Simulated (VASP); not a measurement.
# Li3F (Pm-3m) in VASP: single point with PBE

Aim: the single point of Li3F with PBE.

All numbers are computed with VASP 6.6.1; they aren't measurements. Logs are shortened: lines on timing, memory, paths and dates and some standing lists are left out, and cuts for length are marked.

**1. The cell of the first run**

The structure is cubic, space group Pm-3m (No. 221). Conventional cell: a = 3.523 Å, b = 3.523 Å, c = 3.523 Å, α = 90.00°, β = 90.00°, γ = 90.00°. Li (site symmetry 4/mmm) has 8 Li at 2.49 Å and 4 F at 2.49 Å within 3.3 Å. F (site symmetry m-3m) has 12 Li at 2.49 Å within 3.3 Å.

**2. Single point, PBE**

Contents of INCAR:

```
SYSTEM = Li3F
PREC     = Accurate       ! precision mode
ENCUT    = 750            ! plane-wave cutoff, eV
EDIFF    = 1E-6           ! SCF threshold, eV
ISMEAR   = -1             ! smearing method
SIGMA    = 0.1            ! smearing width, eV
LREAL    = .FALSE.        ! projectors in reciprocal space
LASPH    = .TRUE.         ! aspherical terms in the spheres
NELM     = 120            ! most SCF steps
ALGO     = Normal         ! electronic algorithm
ISIF     = 2              ! what is computed and relaxed
LWAVE    = .FALSE.        ! write WAVECAR
LCHARG   = .FALSE.        ! write CHGCAR
GGA      = PE             ! functional
NBANDS   = 16             ! bands
GGA_COMPAT= .FALSE.
```

Contents of KPOINTS:

```
Automatic mesh
0
G
  10 10 10
  0 0 0
```

Contents of POSCAR:

```
Li3F
1.0
    3.5234950000      0.0000000000      0.0000000000
    0.0000000000      3.5234950000      0.0000000000
    0.0000000000      0.0000000000      3.5234950000
Li F
3 1
Direct
    0.0000000000      0.5000000000      0.5000000000
    0.5000000000      0.0000000000      0.5000000000
    0.5000000000      0.5000000000      0.0000000000
    0.0000000000      0.0000000000      0.0000000000
```

Potentials or basis: VASP PAW PBE potentials, release 64 (Li_sv, F).

Started as:

```console
$ cat potpaw_PBE.64/Li_sv/POTCAR potpaw_PBE.64/F/POTCAR > POTCAR
$ mpirun -np 1 vasp_std > vasp.out
```

OUTCAR:

```text
SYSTEM = Li3F
   PREC = Accurate
   ENCUT = 750
   EDIFF = 1E-6
   ISMEAR = -1
   LREAL = .FALSE.
   LASPH = .TRUE.
   NELM = 120
   ISIF = 2
   GGA = PE

 ion  position               nearest neighbor table
   1  0.000  0.500  0.500-   2 2.49   3 2.49   3 2.49   2 2.49   2 2.49   3 2.49   3 2.49   2 2.49

   2  0.500  0.000  0.500-   1 2.49   3 2.49   3 2.49   1 2.49   3 2.49   3 2.49   1 2.49   1 2.49

   3  0.500  0.500  0.000-   1 2.49   2 2.49   1 2.49   2 2.49   2 2.49   2 2.49   1 2.49   1 2.49

   4  0.000  0.000  0.000-

  LATTYP: Found a simple cubic cell.
 ALAT       =     3.5234950000

  Lattice vectors:

 A1 = (   3.5234950000,   0.0000000000,   0.0000000000)
 A2 = (   0.0000000000,   3.5234950000,   0.0000000000)
 A3 = (   0.0000000000,   0.0000000000,   3.5234950000)

Analysis of symmetry for initial positions (statically):
=====================================================================
 Subroutine PRICEL returns:
 Original cell was already a primitive cell.

 Routine SETGRP: Setting up the symmetry group for a
 simple cubic supercell.

 Subroutine GETGRP returns: Found 48 space group operations
 (whereof 48 operations were pure point group operations)
 out of a pool of 48 trial point group operations.

The static configuration has the point symmetry O_h .

Analysis of symmetry for dynamics (positions and initial velocities):
=====================================================================
 Subroutine PRICEL returns:
 Original cell was already a primitive cell.

 Routine SETGRP: Setting up the symmetry group for a
 simple cubic supercell.

 Subroutine GETGRP returns: Found 48 space group operations
 (whereof 48 operations were pure point group operations)
 out of a pool of 48 trial point group operations.

The dynamic configuration has the point symmetry O_h .

 Subroutine INISYM returns: Found 48 space group operations
 (whereof 48 operations are pure point group operations),
 and found     1 'primitive' translations

----------------------------------------------------------------------------------------

                                     Primitive cell

  volume of cell :      43.7443

  direct lattice vectors                    reciprocal lattice vectors
     3.523495000  0.000000000  0.000000000     0.283809116  0.000000000  0.000000000
     0.000000000  3.523495000  0.000000000     0.000000000  0.283809116  0.000000000
     0.000000000  0.000000000  3.523495000     0.000000000  0.000000000  0.283809116

  length of vectors
     3.523495000  3.523495000  3.523495000     0.283809116  0.283809116  0.283809116

  position of ions in fractional coordinates (direct lattice)
     0.000000000  0.500000000  0.500000000
     0.500000000  0.000000000  0.500000000
     0.500000000  0.500000000  0.000000000
     0.000000000  0.000000000  0.000000000

  ion indices of the primitive-cell ions
   primitive index   ion index
                 1           1
                 2           2
                 3           3
                 4           4

----------------------------------------------------------------------------------------

 KPOINTS: Automatic mesh

Automatic generation of k-mesh.
 Grid dimensions read from file:
 generate k-points for:   10   10   10

 Generating k-lattice:

  Cartesian coordinates                     Fractional coordinates (reciprocal lattice)
     0.028380912  0.000000000  0.000000000     0.100000000  0.000000000  0.000000000
     0.000000000  0.028380912  0.000000000     0.000000000  0.100000000  0.000000000
     0.000000000  0.000000000  0.028380912     0.000000000  0.000000000  0.100000000

  Length of vectors
     0.028380912  0.028380912  0.028380912

  Shift w.r.t. Gamma in fractional coordinates (k-lattice)
     0.000000000  0.000000000  0.000000000

 Subroutine IBZKPT returns following result:
 ===========================================

 Found     56 irreducible k-points:

 Following reciprocal coordinates:
            Coordinates               Weight
  0.000000  0.000000  0.000000      1.000000
  0.100000  0.000000  0.000000      6.000000
  0.200000  0.000000  0.000000      6.000000
  0.300000  0.000000  0.000000      6.000000
  0.400000  0.000000  0.000000      6.000000
  0.500000  0.000000  0.000000      3.000000
[... 16 lines left out ...]
  0.200000  0.100000  0.100000     24.000000
  0.300000  0.100000  0.100000     24.000000
 [... further k-points ...]
   k-points           NKPTS =     56   k-points in BZ     NKDIM =     56   number of bands    NBANDS=     16
   number of dos      NEDOS =    301   number of ions     NIONS =      4
   total plane-waves  NPLWV =  32768
   dimension x,y,z NGX =    32 NGY =   32 NGZ =   32
   dimension x,y,z NGXF=    64 NGYF=   64 NGZF=   64
   ions per type =               3   1
   NGX,Y,Z   is equivalent  to a cutoff of  15.10, 15.10, 15.10 a.u.
   NGXF,Y,Z  is equivalent  to a cutoff of  30.20, 30.20, 30.20 a.u.
 SYSTEM =  Li3F
   PREC   = accura    normal or accurate (medium, high low for compatibility)
   ISTART =      0    job   : 0-new  1-cont  2-samecut
   ICHARG =      2    charge: 1-file 2-atom 10-const
   ISPIN  =      1    spin polarized calculation?
   LNONCOLLINEAR =      F non collinear calculations
   LSORBIT =      F    spin-orbit coupling
   LASPH  =      T    aspherical Exc in radial PAW
   ENCUT  =  750.0 eV  55.12 Ry    7.42 a.u.   7.87  7.87  7.87*2*pi/ulx,y,z
   NELM   =    120;   NELMIN=  2; NELMDL= -5     # of ELM steps
   EDIFF  = 0.1E-05   stopping-criterion for ELM
   LREAL  =      F    real-space projection
   EDIFFG = 0.1E-04   stopping-criterion for IOM
   NSW    =      0    number of steps for IOM
   IBRION =     -1    ionic relax: 0-MD 1-quasi-New 2-CG
   NFREE  =      0    steps in history (QN), initial steepest desc. (CG)
   ISIF   =      2    stress and relaxation
   ISYM   =      2    0-nonsym 1-usesym 2-fastsym
   POTIM  = 0.5000    time-step for ionic-motion
   TEBEG  =    0.0;   TEEND  =   0.0 temperature during run
   PSTRESS=    0.0 pullay stress
   NELECT =      16.0000    total number of electrons
   NUPDOWN=      -1.0000    fix difference up-down
   EMIN   =  10.00;   EMAX   =-10.00  energy-range for DOS
   EFERMI =   0.00;   METHOD = LEGACY
   ISMEAR =    -1;   SIGMA  =   0.10  broadening in eV -4-tet -1-fermi 0-gaus
   EFERMI_NEDOS =   21; number of points for ismear=-14 and -15
   IALGO  =     38    algorithm
   IMIX   =      4    mixing-type and parameters
     AMIX     =   0.40;   BMIX     =  1.00
     AMIX_MAG =   1.60;   BMIX_MAG =  1.00
  volume/ion in A,a.u.               =      10.94        73.80
  Fermi-wavevector in a.u.,A,eV,Ry     =   1.170778  2.212449 18.649788  1.370721
  Thomas-Fermi vector in A             =   2.307231
   LORBIT       =      0    0 simple, 1 ext, 2 COOP (PROOUT), +10 PAW based schemes
   GGA     = PE    functional components
   LHFCALC =     F    Hartree Fock is set to
   AEXX    =    0.0000 exact exchange contribution
   IVDW    =     0    specifies the selected vdW correction
   LEPSILON=     F    determine dielectric tensor
   LRPA    =     F    only Hartree local field effects (RPA)
 non-spin polarized calculation
  energy-cutoff  :      750.00
  volume of cell :       43.74
 maximum number of plane-waves:      2058
 NGX is ok and might be reduce to    32

 number of electron      15.9999994 magnetization

 Free energy of the ion-electron system (eV)
  ---------------------------------------------------
  ext. energy  EPLUGINS =         0.00000000
  ---------------------------------------------------
  free energy    TOTEN  =       -10.84460478 eV

  energy without entropy =      -10.83882031  energy(sigma->0) =      -10.84171254

 E-fermi :   3.4049     XC(G=0):  -8.7682

 val. band max:        3.2488722746   @ k =   0.5000   0.0000   0.0000
 cond. band min:       3.4240262242   @ k =   0.5000   0.0000   0.0000
 fundamental gap:      0.1751539496
 Fermi energy:         3.4049381699

 k-point     1 :       0.0000    0.0000    0.0000
  band No.  band energies     occupation
      1     -43.4017      2.00000
      2     -43.2451      2.00000
      3     -43.2451      2.00000
      4     -21.5649      2.00000
      5      -3.1266      2.00000
      6      -3.1266      2.00000
[... 8 lines left out ...]
     15      16.1143      0.00000
     16      16.1143      0.00000

 k-point     2 :       0.1000    0.0000    0.0000
  band No.  band energies     occupation
      1     -43.3982      2.00000
      2     -43.2484      2.00000
      3     -43.2450      2.00000
      4     -21.5623      2.00000
      5      -3.2086      2.00000
      6      -3.1132      2.00000
[... 8 lines left out ...]
     15      15.4275      0.00000
     16      15.4275      0.00000

 k-point     3 :       0.2000    0.0000    0.0000
  band No.  band energies     occupation
      1     -43.3881      2.00000
      2     -43.2578      2.00000
      3     -43.2448      2.00000
      4     -21.5556      2.00000
      5      -3.4086      2.00000
      6      -3.0774      2.00000
[... 8 lines left out ...]
     15      14.2296      0.00000
     16      14.9556      0.00000

 k-point     4 :       0.3000    0.0000    0.0000
  band No.  band energies     occupation
      1     -43.3731      2.00000
      2     -43.2721      2.00000
      3     -43.2445      2.00000
      4     -21.5472      2.00000
      5      -3.6331      2.00000
      6      -3.0324      2.00000
[... 8 lines left out ...]
     15      13.1604      0.00000
     16      17.0521      0.00000

 k-point     5 :       0.4000    0.0000    0.0000
  band No.  band energies     occupation
      1     -43.3568      2.00000
      2     -43.2878      2.00000
      3     -43.2443      2.00000
      4     -21.5404      2.00000
      5      -3.8004      2.00000
      6      -2.9956      2.00000
[... 8 lines left out ...]
     15      12.8396      0.00000
     16      18.7943      0.00000

 k-point     6 :       0.5000    0.0000    0.0000
  band No.  band energies     occupation
      1     -43.3480      2.00000
      2     -43.2964      2.00000
      3     -43.2442      2.00000
      4     -21.5379      2.00000
      5      -3.8614      2.00000
      6      -2.9813      2.00000
[... 8 lines left out ...]
     15      12.9626      0.00000
     16      18.7370      0.00000
[... 267 lines left out ...]
 k-point    21 :       0.5000    0.5000    0.0000
  band No.  band energies     occupation
      1     -43.2949      2.00000
      2     -43.2949      2.00000
      3     -43.2949      2.00000
      4     -21.5031      2.00000
      5      -3.7263      2.00000
      6      -3.7263      2.00000
[... 8 lines left out ...]
     15      16.7427      0.00000
     16      17.2595      0.00000

 k-point    22 :       0.1000    0.1000    0.1000
  band No.  band energies     occupation
      1     -43.3914      2.00000
      2     -43.2498      2.00000
      3     -43.2498      2.00000
      4     -21.5570      2.00000
      5      -3.1978      2.00000
      6      -3.1738      2.00000
[... 8 lines left out ...]
     15      15.0687      0.00000
     16      15.0687      0.00000

 k-point    23 :       0.2000    0.1000    0.1000
  band No.  band energies     occupation
      1     -43.3817      2.00000
      2     -43.2588      2.00000
      3     -43.2495      2.00000
      4     -21.5499      2.00000
      5      -3.3835      2.00000
      6      -3.1516      2.00000
[... 8 lines left out ...]
     15      14.6616      0.00000
     16      15.4057      0.00000

 k-point    24 :       0.3000    0.1000    0.1000
  band No.  band energies     occupation
      1     -43.3673      2.00000
      2     -43.2724      2.00000
      3     -43.2492      2.00000
      4     -21.5411      2.00000
      5      -3.6084      2.00000
      6      -3.1059      2.00000
[... 8 lines left out ...]
     15      14.0342      0.00000
     16      16.4344      0.00000

 [... further k-points ...]

------------------------ aborting loop because EDIFF is reached ----------------------------------------

  FORCE on cell =-STRESS in cart. coord.  units (eV):
  Direction    XX          YY          ZZ          XY          YZ          ZX
  --------------------------------------------------------------------------------------
  -------------------------------------------------------------------------------------
  Total        2.5009909      2.5009909      2.5009909      0.0000000      0.0000000     -0.0000000
  in kB       91.6013182     91.6013182     91.6013182      0.0000000      0.0000000     -0.0000000
  external PRESSURE =      91.6013182 kB  Pullay stress =       0.0000000 kB

 VOLUME and BASIS-vectors are now :
 -----------------------------------------------------------------------------
  energy-cutoff  :      750.00
  volume of cell :       43.74
      direct lattice vectors                 reciprocal lattice vectors
     3.523495000  0.000000000  0.000000000     0.283809116  0.000000000  0.000000000
     0.000000000  3.523495000  0.000000000     0.000000000  0.283809116  0.000000000
     0.000000000  0.000000000  3.523495000     0.000000000  0.000000000  0.283809116

 POSITION                                       TOTAL-FORCE (eV/Angst)
 -----------------------------------------------------------------------------------
      0.00000      1.76175      1.76175         0.000000      0.000000      0.000000
      1.76175      0.00000      1.76175         0.000000      0.000000      0.000000
      1.76175      1.76175      0.00000         0.000000      0.000000      0.000000
      0.00000      0.00000      0.00000         0.000000      0.000000      0.000000
 -----------------------------------------------------------------------------------
    total drift:                                0.000000     -0.000000     -0.000000

  FREE ENERGIE OF THE ION-ELECTRON SYSTEM (eV)
  ---------------------------------------------------
  free  energy   TOTEN  =       -10.8446047787 eV

  energy  without entropy=      -10.8388203102  energy(sigma->0) =      -10.84171254
```

Wall time 30 s (1 thread of Intel Xeon 8481C, shared host); peak memory 0.2 GiB.

What came out:

| Item | Value |
| --- | --- |
| Free energy | -10.8446 eV |
| Pressure | 9.2 GPa |
| Band gap on the k mesh | 0.18 eV |

Caveat: the cell stands under pressure.
